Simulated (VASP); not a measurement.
# B3As5 (P1) in VASP: relaxation of cell and atoms with PBE

Aim: the relaxation of cell and atoms of B3As5 with PBE.

Program: VASP 6.6.1. These are calculated values, not measurements. Logs are shortened: lines on timing, memory, paths and dates and some standing lists are left out, and cuts for length are marked.

### 1 The cell of the first run

The typed cell holds 8 atoms: a = 3.443 Å, b = 3.486 Å, c = 12.341 Å, α = 91.21°, β = 90.14°, γ = 118.51°.

### 2 Relaxation of cell and atoms, PBE

INCAR

```
ALGO = Fast
EDIFF = 1E-6
EDIFFG = -0.025
ENCUT = 600
GGA = PE
IBRION = 2
ISIF = 3
ISMEAR = 0
LASPH = True
LCHARG = False
LREAL = False
LWAVE = False
NELM = 80
NSW = 80
PREC = Accurate
SIGMA = 0.2
```

KPOINTS

```
k-points
0
Gamma
  6 6 2
```

POSCAR

```
B3As5
1.0
    3.4429921327      0.0325703220     -0.0040279298
   -1.6932893401      3.0474370170     -0.0363573046
   -0.0144379737     -0.1588180599     12.3398996345
B As
3 5
Direct
    0.9905071565      0.9965296560      0.4647164698
    0.3145731195      0.6620441140      0.0399909734
    0.6973422127      0.3025264115      0.2684976052
    0.7239357610      0.3512065863      0.4270473271
    0.9740830387      0.9879847500      0.9693657785
    0.3200082207      0.6918031646      0.2010068156
    0.9618396516      0.9781432304      0.6433740184
    0.3510441726      0.6964287540      0.7675010122
```

Potentials or basis: VASP PAW PBE potentials, release 64 (B, As).

On the command line:

```sh
> cat potpaw_PBE.64/B/POTCAR potpaw_PBE.64/As/POTCAR > POTCAR
> mpirun -np 1 vasp_std > vasp.out
```

OUTCAR:

```text
EDIFF = 1E-6
   EDIFFG = -0.025
   ENCUT = 600
   GGA = PE
   IBRION = 2
   ISIF = 3
   ISMEAR = 0
   LASPH = True
   LREAL = False
   NELM = 80
   NSW = 80
   PREC = Accurate

 ion  position               nearest neighbor table
   1  0.991  0.997  0.465-   4 1.92   4 2.03   7 2.21   4 2.27
   2  0.315  0.662  0.040-   6 1.99   5 2.18   5 2.19   5 2.22
   3  0.697  0.303  0.268-   4 1.96   6 2.05   6 2.10   6 2.44
   4  0.724  0.351  0.427-   1 1.92   3 1.96   1 2.03   1 2.27
   5  0.974  0.988  0.969-   2 2.18   2 2.19   2 2.22
   6  0.320  0.692  0.201-   2 1.99   3 2.05   3 2.10   3 2.44
   7  0.962  0.978  0.643-   1 2.21   8 2.42   8 2.53   8 2.65
   8  0.351  0.696  0.768-   7 2.42   7 2.53   7 2.65

  LATTYP: Found a triclinic cell.
 ALAT       =     3.4431485411
 B/A-ratio  =     1.7297613284
 C/A-ratio  =     4.0913344875
 COS(alpha) =     0.0024230799
 COS(beta)  =     0.2503881626
 COS(gamma) =     0.8575623290

  Lattice vectors:

 A1 = (  -3.4429921327,  -0.0325703220,   0.0040279298)
 A2 = (  -5.1362814728,   3.0148666950,  -0.0323293748)
 A3 = (  -3.4849676115,  -6.0011966181, -12.2591291657)

Analysis of symmetry for initial positions (statically):
=====================================================================
 Subroutine PRICEL returns:
 Original cell was already a primitive cell.

 Routine SETGRP: Setting up the symmetry group for a
 triclinic supercell.

 Subroutine GETGRP returns: Found  1 space group operations
 (whereof  1 operations were pure point group operations)
 out of a pool of  2 trial point group operations.

The static configuration has the point symmetry C_1 .

Analysis of symmetry for dynamics (positions and initial velocities):
=====================================================================
 Subroutine PRICEL returns:
 Original cell was already a primitive cell.

 Routine SETGRP: Setting up the symmetry group for a
 triclinic supercell.

 Subroutine GETGRP returns: Found  1 space group operations
 (whereof  1 operations were pure point group operations)
 out of a pool of  2 trial point group operations.

The dynamic configuration has the point symmetry C_1 .

 Subroutine INISYM returns: Found  1 space group operations
 (whereof  1 operations are pure point group operations),
 and found     1 'primitive' translations

----------------------------------------------------------------------------------------

                                     Primitive cell

  volume of cell :     130.1334

  direct lattice vectors                    reciprocal lattice vectors
     3.442992133  0.032570322 -0.004027930     0.288928880  0.160570216  0.002404638
    -1.693289340  3.047437017 -0.036357305    -0.003083565  0.326481323  0.004198301
    -0.014437974 -0.158818060 12.339899635     0.000085226  0.001014331  0.081051091

  length of vectors
     3.443148541  3.486462823 12.340930055     0.330557823  0.326522876  0.081057482

  position of ions in fractional coordinates (direct lattice)
     0.990507157  0.996529656  0.464716470
     0.314573119  0.662044114  0.039990973
     0.697342213  0.302526411  0.268497605
     0.723935761  0.351206586  0.427047327
     0.974083039  0.987984750  0.969365778
     0.320008221  0.691803165  0.201006816
     0.961839652  0.978143230  0.643374018
     0.351044173  0.696428754  0.767501012

  ion indices of the primitive-cell ions
   primitive index   ion index
                 1           1
                 2           2
                 3           3
                 4           4
                 5           5
                 6           6
                 7           7
                 8           8

----------------------------------------------------------------------------------------

 KPOINTS: k-points

Automatic generation of k-mesh.
 Grid dimensions read from file:
 generate k-points for:    6    6    2

 Generating k-lattice:

  Cartesian coordinates                     Fractional coordinates (reciprocal lattice)
     0.048154813  0.026761703  0.000400773     0.166666667  0.000000000  0.000000000
    -0.000513928  0.054413554  0.000699717     0.000000000  0.166666667 -0.000000000
     0.000042613  0.000507166  0.040525545     0.000000000 -0.000000000  0.500000000

  Length of vectors
     0.055092971  0.054420479  0.040528741

  Shift w.r.t. Gamma in fractional coordinates (k-lattice)
     0.000000000  0.000000000  0.000000000

 Subroutine IBZKPT returns following result:
 ===========================================

 Found     40 irreducible k-points:

 Following reciprocal coordinates:
            Coordinates               Weight
  0.000000  0.000000  0.000000      1.000000
  0.166667  0.000000  0.000000      2.000000
  0.333333  0.000000  0.000000      2.000000
  0.500000  0.000000 -0.000000      1.000000
  0.000000  0.166667  0.000000      2.000000
  0.166667  0.166667  0.000000      2.000000
[... 16 lines left out ...]
  0.333333  0.000000  0.500000      2.000000
  0.500000  0.000000  0.500000      1.000000
 [... further k-points ...]
   k-points           NKPTS =     40   k-points in BZ     NKDIM =     40   number of bands    NBANDS=     22
   number of dos      NEDOS =    301   number of ions     NIONS =      8
   total plane-waves  NPLWV =  78400
   dimension x,y,z NGX =    28 NGY =   28 NGZ =  100
   dimension x,y,z NGXF=    56 NGYF=   56 NGZF=  200
   ions per type =               3   5
   NGX,Y,Z   is equivalent  to a cutoff of  13.52, 13.35, 13.47 a.u.
   NGXF,Y,Z  is equivalent  to a cutoff of  27.04, 26.70, 26.94 a.u.
 SYSTEM =  unknown system
   PREC   = accura    normal or accurate (medium, high low for compatibility)
   ISTART =      0    job   : 0-new  1-cont  2-samecut
   ICHARG =      2    charge: 1-file 2-atom 10-const
   ISPIN  =      1    spin polarized calculation?
   LNONCOLLINEAR =      F non collinear calculations
   LSORBIT =      F    spin-orbit coupling
   LASPH  =      T    aspherical Exc in radial PAW
   ENCUT  =  600.0 eV  44.10 Ry    6.64 a.u.   6.88  6.96 24.65*2*pi/ulx,y,z
   NELM   =     80;   NELMIN=  2; NELMDL= -5     # of ELM steps
   EDIFF  = 0.1E-05   stopping-criterion for ELM
   LREAL  =      F    real-space projection
   EDIFFG = -.3E-01   stopping-criterion for IOM
   NSW    =     80    number of steps for IOM
   IBRION =      2    ionic relax: 0-MD 1-quasi-New 2-CG
   NFREE  =      1    steps in history (QN), initial steepest desc. (CG)
   ISIF   =      3    stress and relaxation
   ISYM   =      2    0-nonsym 1-usesym 2-fastsym
   POTIM  = 0.5000    time-step for ionic-motion
   TEBEG  =    0.0;   TEEND  =   0.0 temperature during run
   PSTRESS=    0.0 pullay stress
   NELECT =      34.0000    total number of electrons
   NUPDOWN=      -1.0000    fix difference up-down
   EMIN   =  10.00;   EMAX   =-10.00  energy-range for DOS
   EFERMI =   0.00;   METHOD = LEGACY
   ISMEAR =     0;   SIGMA  =   0.20  broadening in eV -4-tet -1-fermi 0-gaus
   EFERMI_NEDOS =   21; number of points for ismear=-14 and -15
   IALGO  =     68    algorithm
   IMIX   =      4    mixing-type and parameters
     AMIX     =   0.40;   BMIX     =  1.00
     AMIX_MAG =   1.60;   BMIX_MAG =  1.00
  volume/ion in A,a.u.               =      16.27       109.77
  Fermi-wavevector in a.u.,A,eV,Ry     =   1.046578  1.977745 14.902806  1.095325
  Thomas-Fermi vector in A             =   2.181422
   LORBIT       =      0    0 simple, 1 ext, 2 COOP (PROOUT), +10 PAW based schemes
   GGA     = PE    functional components
   LHFCALC =     F    Hartree Fock is set to
   AEXX    =    0.0000 exact exchange contribution
   IVDW    =     0    specifies the selected vdW correction
   LEPSILON=     F    determine dielectric tensor
   LRPA    =     F    only Hartree local field effects (RPA)
 conjugate gradient relaxation of ions
 non-spin polarized calculation
 RMM-DIIS sequential band-by-band and
 Gauss-broadening in eV      SIGMA  =   0.20
  energy-cutoff  :      600.00
  volume of cell :      130.13
 maximum number of plane-waves:      4366
   NGX = 13   NGY = 13   NGZ = 49

--------------------------------------- Ionic step        1  -------------------------------------------

 number of electron      34.0000000 magnetization

 Free energy of the ion-electron system (eV)
  ---------------------------------------------------
  ext. energy  EPLUGINS =         0.00000000
  ---------------------------------------------------
  free energy    TOTEN  =       -40.89916631 eV

  energy without entropy =      -40.86219511  energy(sigma->0) =      -40.88068071

------------------------ aborting loop because EDIFF is reached ----------------------------------------

  FORCE on cell =-STRESS in cart. coord.  units (eV):
  Direction    XX          YY          ZZ          XY          YZ          ZX
  --------------------------------------------------------------------------------------
  -------------------------------------------------------------------------------------
  Total        1.0244651     -2.1458297      3.0854667     -2.2517832      0.3492121     -0.2270407
  in kB       12.6130183    -26.4190452     37.9876765    -27.7235238      4.2994327     -2.7952820
  external PRESSURE =       8.0605499 kB  Pullay stress =       0.0000000 kB
[... 107 lines left out ...]
  FREE ENERGIE OF THE ION-ELECTRON SYSTEM (eV)
  ---------------------------------------------------
  free  energy   TOTEN  =       -41.9574635450 eV

  energy  without entropy=      -41.9273370424  energy(sigma->0) =      -41.94240029

[... ionic steps 4 to 17 ...]

--------------------------------------- Ionic step       18  -------------------------------------------

 number of electron      33.9999999 magnetization

------------------------ aborting loop because EDIFF is reached ----------------------------------------
[... 79 lines left out ...]
--------------------------------------- Ionic step       20  -------------------------------------------

 number of electron      33.9999999 magnetization

 Free energy of the ion-electron system (eV)
  ---------------------------------------------------
  ext. energy  EPLUGINS =         0.00000000
  ---------------------------------------------------
  free energy    TOTEN  =       -42.27526410 eV

  energy without entropy =      -42.24900866  energy(sigma->0) =      -42.26213638

 E-fermi :   5.8231     XC(G=0): -10.2660

 val. band max:        5.7795084638   @ k =   0.0000   0.1667   0.5000
 cond. band min:       5.9318685436   @ k =   0.3333   0.3333   0.0000
 fundamental gap:      0.1523600797
 Fermi energy:         5.8230769870

 k-point     1 :       0.0000    0.0000    0.0000
  band No.  band energies     occupation
      1      -9.8856      2.00000
      2      -9.0203      2.00000
      3      -8.2464      2.00000
      4      -6.8304      2.00000
      5      -4.3655      2.00000
      6      -0.9741      2.00000
[... 589 lines left out ...]
     21       7.7188      0.00000
     22       8.6196      0.00000

 [... further k-points ...]
[... 5 lines left out ...]
  --------------------------------------------------------------------------------------
  -------------------------------------------------------------------------------------
  Total       -0.0062827      0.0030576     -0.0092316     -0.0137612      0.0078014     -0.0025996
  in kB       -0.0782787      0.0380960     -0.1150214     -0.1714578      0.0972022     -0.0323901
  external PRESSURE =      -0.0517347 kB  Pullay stress =       0.0000000 kB
[... 23 lines left out ...]
  FREE ENERGIE OF THE ION-ELECTRON SYSTEM (eV)
  ---------------------------------------------------
  free  energy   TOTEN  =       -42.2752640985 eV

  energy  without entropy=      -42.2490086558  energy(sigma->0) =      -42.26213638

 reached required accuracy - stopping structural energy minimisation
```

It took 29 min on 1 thread of Oxide Virtual Turin-like, shared host; peak memory 0.32 GiB.

Results:

```yaml
Free_energy: -42.2753 eV
Relaxed_volume: 16.07 Å³/atom
Relaxed_cell: a = 3.463 Å, b = 3.463 Å, c = 12.380 Å, α = 90.09°, β = 90.02°, γ = 119.99°
Space_group_after_relaxing_to_0.1_Å: P3m1 (No. 156)
Energy_gained_by_relaxing: 172.0 meV/atom
Ionic_steps: 20
Pressure_after_relaxing: 0.0 GPa
Largest_force_after_relaxing: 0.020 eV/Å
Band_gap_on_the_k_mesh: zero (bands 17 and 18 overlap by 0.82 eV)
```

Forces on the atoms (eV/Å):
```
B   -0.014 -0.004 -0.013
B   -0.006  0.003  0.010
B   -0.004  0.004  0.003
As  -0.002  0.002 -0.017
As   0.013  0.007  0.014
As   0.006 -0.003  0.013
As   0.005  0.001 -0.006
As   0.003 -0.009 -0.004
```

Step by step:
| step | energy change (eV) | largest force (eV/Å) | pressure (GPa) | volume (Å³) |
| --- | --- | --- | --- | --- |
| 1 | 0.0000 | 3.5745 | 0.81 | 130.13 |
| 2 | -1.0581 | 1.5955 | -1.75 | 131.62 |
| 3 | -1.0583 | 1.5959 | -1.75 | 131.64 |
| 4 | -1.2829 | 1.0431 | 0.76 | 128.66 |
| 5 | -1.3102 | 0.8017 | -0.02 | 129.36 |
| 6 | -1.3546 | 0.2460 | -0.08 | 129.25 |
| 7 | -1.3547 | 0.2043 | -0.08 | 129.25 |
| 8 | -1.3607 | 0.1190 | 0.02 | 129.09 |
| 9 | -1.3616 | 0.1368 | 0.09 | 128.99 |
| 10 | -1.3661 | 0.1251 | -0.04 | 129.04 |
| 11 | -1.3672 | 0.1683 | -0.13 | 129.08 |
| 12 | -1.3704 | 0.0831 | -0.01 | 128.83 |
| 13 | -1.3718 | 0.1211 | 0.12 | 128.56 |
| 14 | -1.3744 | 0.0727 | -0.06 | 128.65 |
| 15 | -1.3747 | 0.0869 | -0.13 | 128.69 |
| 16 | -1.3755 | 0.0574 | 0.15 | 128.37 |
| 17 | -1.3755 | 0.0454 | 0.10 | 128.43 |
| 18 | -1.3759 | 0.0292 | -0.01 | 128.57 |
| 19 | -1.3759 | 0.0298 | -0.01 | 128.57 |
| 20 | -1.3761 | 0.0199 | -0.01 | 128.59 |

Final structure:
```cif
data_structure
_symmetry_space_group_name_H-M 'P 1'
_symmetry_Int_Tables_number 1
_cell_length_a 3.4634
_cell_length_b 3.4626
_cell_length_c 12.3800
_cell_angle_alpha 90.092
_cell_angle_beta 90.015
_cell_angle_gamma 119.987
_cell_volume 128.59
loop_
_atom_site_label
_atom_site_type_symbol
_atom_site_fract_x
_atom_site_fract_y
_atom_site_fract_z
_atom_site_occupancy
B1 B 0.00215 0.00074 0.47927 1
B2 B 0.33059 0.66270 0.03112 1
B3 B 0.66611 0.33173 0.25535 1
As1 As 0.66828 0.33350 0.42470 1
As2 As 0.99676 0.99567 0.97471 1
As3 As 0.33227 0.66462 0.20030 1
As4 As 0.00156 0.00469 0.64900 1
As5 As 0.33562 0.67303 0.76705 1
```

The gap in the log of VASP goes by the Fermi energy; the results here count the filled bands.